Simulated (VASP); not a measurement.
# BaO (Fm-3m) in VASP: further runs

BaO is run at these levels: PBE; tasks: single point.

All numbers are computed with VASP 6.6.1; they aren't measurements. Logs are shortened: lines on timing, memory, paths and dates and some standing lists are left out, and cuts for length are marked.

### Step 1. The cell of the first run

Symmetry: Fm-3m, No. 225, cubic system. The conventional cell has a = 5.500 Å, b = 5.500 Å, c = 5.500 Å, α = 90.00°, β = 90.00°, γ = 90.00°. Within 3.6 Å of Ba (site symmetry m-3m) lie 6 O at 2.75 Å. O (site symmetry m-3m) has 6 Ba at 2.75 Å within 3.6 Å.

### Step 2. Single point, PBE

INCAR reads:

```
SYSTEM = BaO
PREC = Accurate
ENCUT = 600
EDIFF = 1E-6
ISMEAR = 0
SIGMA = 0.013000000000000001
LREAL = .False.
LASPH = .True.
NELM = 120
ALGO = Normal
ISIF = 2
LWAVE = .False.
LCHARG = .True.
GGA = PE
LELF = .True.
LVHAR = .True.
NBANDS = 15
GGA_COMPAT = .False.
```

KPOINTS reads:

```
regular mesh
0
Gamma
  8 8 8
  0 0 0
```

POSCAR reads:

```
BaO
1.0
    0.0000000000      2.7500000000      2.7500000000
    2.7500000000      0.0000000000      2.7500000000
    2.7500000000      2.7500000000      0.0000000000
Ba O
1 1
Direct
    0.0000000000      0.0000000000      0.0000000000
    0.5000000000      0.5000000000      0.5000000000
```

Potentials or basis: VASP PAW PBE potentials, release 64 (Ba_sv, O).

On the command line:

```
> cat potpaw_PBE.64/Ba_sv/POTCAR potpaw_PBE.64/O/POTCAR > POTCAR
> mpirun -np 1 vasp_std > vasp.out
```

OUTCAR:

```text
SYSTEM = BaO
   PREC = Accurate
   ENCUT = 600
   EDIFF = 1E-6
   ISMEAR = 0
   LREAL = .False.
   LASPH = .True.
   NELM = 120
   ISIF = 2
   GGA = PE

 ion  position               nearest neighbor table
   1  0.000  0.000  0.000-   2 2.75   2 2.75   2 2.75   2 2.75   2 2.75   2 2.75
   2  0.500  0.500  0.500-   1 2.75   1 2.75   1 2.75   1 2.75   1 2.75   1 2.75

  LATTYP: Found a face centered cubic cell.
 ALAT       =     5.5000000000

  Lattice vectors:

 A1 = (   0.0000000000,   2.7500000000,   2.7500000000)
 A2 = (   2.7500000000,   0.0000000000,   2.7500000000)
 A3 = (   2.7500000000,   2.7500000000,   0.0000000000)

Analysis of symmetry for initial positions (statically):
=====================================================================
 Subroutine PRICEL returns:
 Original cell was already a primitive cell.

 Routine SETGRP: Setting up the symmetry group for a
 face centered cubic supercell.

 Subroutine GETGRP returns: Found 48 space group operations
 (whereof 48 operations were pure point group operations)
 out of a pool of 48 trial point group operations.

The static configuration has the point symmetry O_h .

Analysis of symmetry for dynamics (positions and initial velocities):
=====================================================================
 Subroutine PRICEL returns:
 Original cell was already a primitive cell.

 Routine SETGRP: Setting up the symmetry group for a
 face centered cubic supercell.

 Subroutine GETGRP returns: Found 48 space group operations
 (whereof 48 operations were pure point group operations)
 out of a pool of 48 trial point group operations.

The dynamic configuration has the point symmetry O_h .

 Subroutine INISYM returns: Found 48 space group operations
 (whereof 48 operations are pure point group operations),
 and found     1 'primitive' translations

----------------------------------------------------------------------------------------

                                     Primitive cell

  volume of cell :      41.5938

  direct lattice vectors                    reciprocal lattice vectors
     0.000000000  2.750000000  2.750000000    -0.181818182  0.181818182  0.181818182
     2.750000000  0.000000000  2.750000000     0.181818182 -0.181818182  0.181818182
     2.750000000  2.750000000  0.000000000     0.181818182  0.181818182 -0.181818182

  length of vectors
     3.889087297  3.889087297  3.889087297     0.314918329  0.314918329  0.314918329

  position of ions in fractional coordinates (direct lattice)
[... 83 lines left out ...]
   IBRION =     -1    ionic relax: 0-MD 1-quasi-New 2-CG
   NFREE  =      0    steps in history (QN), initial steepest desc. (CG)
   ISIF   =      2    stress and relaxation
   ISYM   =      2    0-nonsym 1-usesym 2-fastsym
   POTIM  = 0.5000    time-step for ionic-motion
   TEBEG  =    0.0;   TEEND  =   0.0 temperature during run
   PSTRESS=    0.0 pullay stress
   NELECT =      16.0000    total number of electrons
   NUPDOWN=      -1.0000    fix difference up-down
   EMIN   =  10.00;   EMAX   =-10.00  energy-range for DOS
   EFERMI =   0.00;   METHOD = LEGACY
   ISMEAR =     0;   SIGMA  =   0.01  broadening in eV -4-tet -1-fermi 0-gaus
   EFERMI_NEDOS =   21; number of points for ismear=-14 and -15
   IALGO  =     38    algorithm
   IMIX   =      4    mixing-type and parameters
     AMIX     =   0.40;   BMIX     =  1.00
     AMIX_MAG =   1.60;   BMIX_MAG =  1.00
  volume/ion in A,a.u.               =      20.80       140.34
  Fermi-wavevector in a.u.,A,eV,Ry     =   1.190617  2.249940 19.287200  1.417569
  Thomas-Fermi vector in A             =   2.326698
   LORBIT       =      0    0 simple, 1 ext, 2 COOP (PROOUT), +10 PAW based schemes
   GGA     = PE    functional components
   LHFCALC =     F    Hartree Fock is set to
   AEXX    =    0.0000 exact exchange contribution
   IVDW    =     0    specifies the selected vdW correction
   LEPSILON=     F    determine dielectric tensor
   LRPA    =     F    only Hartree local field effects (RPA)
 non-spin polarized calculation
 Gauss-broadening in eV      SIGMA  =   0.01
  energy-cutoff  :      600.00
  volume of cell :       41.59
 maximum number of plane-waves:      1411
   NGX = 15   NGY = 15   NGZ = 15

 number of electron      15.9999997 magnetization

 Free energy of the ion-electron system (eV)
  ---------------------------------------------------
  ext. energy  EPLUGINS =         0.00000000
  ---------------------------------------------------
  free energy    TOTEN  =       -11.77217404 eV

  energy without entropy =      -11.77217404  energy(sigma->0) =      -11.77217404

 E-fermi :   2.0825     XC(G=0):  -9.7179

 val. band max:        2.0288344143   @ k =   0.5000   0.5000   0.0000
 cond. band min:       3.9287392555   @ k =   0.5000   0.5000   0.0000
 fundamental gap:      1.8999048413
 Fermi energy:         2.0825433921

 k-point     1 :       0.0000    0.0000    0.0000
  band No.  band energies     occupation
      1     -23.8904      2.00000
      2     -13.0549      2.00000
      3      -8.3594      2.00000
      4      -8.3594      2.00000
      5      -8.3594      2.00000
      6       1.6287      2.00000
      7       1.6287      2.00000
      8       1.6287      2.00000
      9       5.6629      0.00000
     10       6.6954      0.00000
     11       6.6954      0.00000
     12       6.6954      0.00000
     13       9.0154      0.00000
     14       9.0154      0.00000
[... 401 lines left out ...]
      2     -13.6632      2.00000
      3      -9.0218      2.00000
      4      -9.0194      2.00000
      5      -8.4724      2.00000
      6       0.4064      2.00000
      7       1.0459      2.00000
      8       1.1069      2.00000
      9       6.8872      0.00000
     10       7.5035      0.00000
     11       9.9579      0.00000
     12       9.9950      0.00000
     13      12.2334      0.00000
     14      13.9445      0.00000
     15      14.3327      0.00000

 [... further k-points ...]
[... 5 lines left out ...]
  --------------------------------------------------------------------------------------
  -------------------------------------------------------------------------------------
  Total        1.2480367      1.2480367      1.2480367      0.0000000      0.0000000      0.0000000
  in kB       48.0739566     48.0739566     48.0739566      0.0000000      0.0000000      0.0000000
  external PRESSURE =      48.0739566 kB  Pullay stress =       0.0000000 kB

 VOLUME and BASIS-vectors are now :
 -----------------------------------------------------------------------------
  energy-cutoff  :      600.00
  volume of cell :       41.59
      direct lattice vectors                 reciprocal lattice vectors
     0.000000000  2.750000000  2.750000000    -0.181818182  0.181818182  0.181818182
     2.750000000  0.000000000  2.750000000     0.181818182 -0.181818182  0.181818182
     2.750000000  2.750000000  0.000000000     0.181818182  0.181818182 -0.181818182

 POSITION                                       TOTAL-FORCE (eV/Angst)
 -----------------------------------------------------------------------------------
      0.00000      0.00000      0.00000         0.000000     -0.000000      0.000000
      2.75000      2.75000      2.75000         0.000000      0.000000      0.000000
 -----------------------------------------------------------------------------------
    total drift:                                0.000000     -0.000000      0.000000

  FREE ENERGIE OF THE ION-ELECTRON SYSTEM (eV)
  ---------------------------------------------------
  free  energy   TOTEN  =       -11.7721740370 eV

  energy  without entropy=      -11.7721740370  energy(sigma->0) =      -11.77217404
```

OSZICAR:

```text
N       E                     dE             d eps       ncg     rms          rms(c)
DAV:   1     0.882017904842E+02    0.88202E+02   -0.87389E+03   870   0.112E+03
DAV:   2    -0.101964079677E+02   -0.98398E+02   -0.89900E+02  1205   0.212E+02
DAV:   3    -0.143502601244E+02   -0.41539E+01   -0.41306E+01  1092   0.441E+01
DAV:   4    -0.143988542269E+02   -0.48594E-01   -0.48587E-01  1012   0.483E+00
DAV:   5    -0.143997116404E+02   -0.85741E-03   -0.85740E-03  1124   0.579E-01    0.966E+00
DAV:   6    -0.120159982670E+02    0.23837E+01   -0.86578E+00   912   0.222E+01    0.630E+00
DAV:   7    -0.117950850702E+02    0.22091E+00   -0.61560E-01   997   0.624E+00    0.230E+00
DAV:   8    -0.117708237884E+02    0.24261E-01   -0.10002E-01  1045   0.324E+00    0.527E-01
DAV:   9    -0.117709616585E+02   -0.13787E-03   -0.92082E-03  1031   0.922E-01    0.162E-01
DAV:  10    -0.117721894337E+02   -0.12278E-02   -0.25985E-03   919   0.412E-01    0.482E-02
DAV:  11    -0.117721660774E+02    0.23356E-04   -0.17343E-04  1087   0.114E-01    0.247E-02
DAV:  12    -0.117721746821E+02   -0.86047E-05   -0.24688E-05   926   0.464E-02    0.472E-03
DAV:  13    -0.117721740370E+02    0.64514E-06   -0.16239E-06  1025   0.119E-02
   1 F= -.11772174E+02 E0= -.11772174E+02  d E =-.166060E-11
```

Run time: 17 s. Hardware: 1 thread of Intel Xeon Platinum 8488C (Sapphire Rapids), shared host; peak memory 0.18 GiB.

What came out:

| Property | Result |
| --- | --- |
| Free energy | -11.7722 eV |
| Pressure | 4.8 GPa |
| Band gap on the k mesh | 1.90 eV, direct |

Caveat: spin-orbit coupling is left out, which moves the levels of the heavy elements. A k mesh can miss the band edges.

### Step 3. Single point, PBE

INCAR reads:

```
SYSTEM = BaO
ALGO = Normal
EDIFF = 1E-6
ENCUT = 600
GGA = PE
GGA_COMPAT = .False.
ISIF = 2
ISMEAR = 0
LASPH = .True.
LCHARG = .False.
LREAL = .False.
LWAVE = .False.
NBANDS = 15
NELM = 120
PREC = Accurate
SIGMA = 0.014
```

KPOINTS reads:

```
k-points
0
Gamma
  8 8 8
  0 0 0
```

POSCAR is that of step 2.

Potentials or basis: VASP PAW PBE potentials, release 64 (Ba_sv, O).

On the command line:

```
> cat potpaw_PBE.64/Ba_sv/POTCAR potpaw_PBE.64/O/POTCAR > POTCAR
> mpirun -np 1 vasp_std > vasp.out
```

It took 15 s on 1 thread of Intel Xeon Platinum 8488C (Sapphire Rapids), shared host; peak memory 0.18 GiB.

It converged, with:

```yaml
Free_energy: -11.7722 eV
Pressure: 4.8 GPa
Band_gap_on_the_k_mesh: 1.90 eV, direct
```

Levels at points of the mesh, in eV from the valence-band top:
```csv
k point,band 4,band 5,band 6,band 7,band 8,band 9,band 10,band 11,band 12,band 13
"(0.00, 0.00, 0.00)",-10.39,-10.39,-0.40,-0.40,-0.40,3.63,4.67,4.67,4.67,6.99
"(0.50, 0.00, 0.00)",-10.51,-10.51,-2.08,-1.58,-1.58,4.94,7.21,7.21,8.30,10.65
"(0.50, 0.50, 0.00)",-11.01,-11.01,-0.19,-0.19,0.00,1.90,6.05,8.98,9.52,9.85
```

Caveat: spin-orbit coupling is left out, which moves the levels of the heavy elements. Expect the measured gap to be larger: semilocal functionals such as PBE lack the derivative discontinuity.
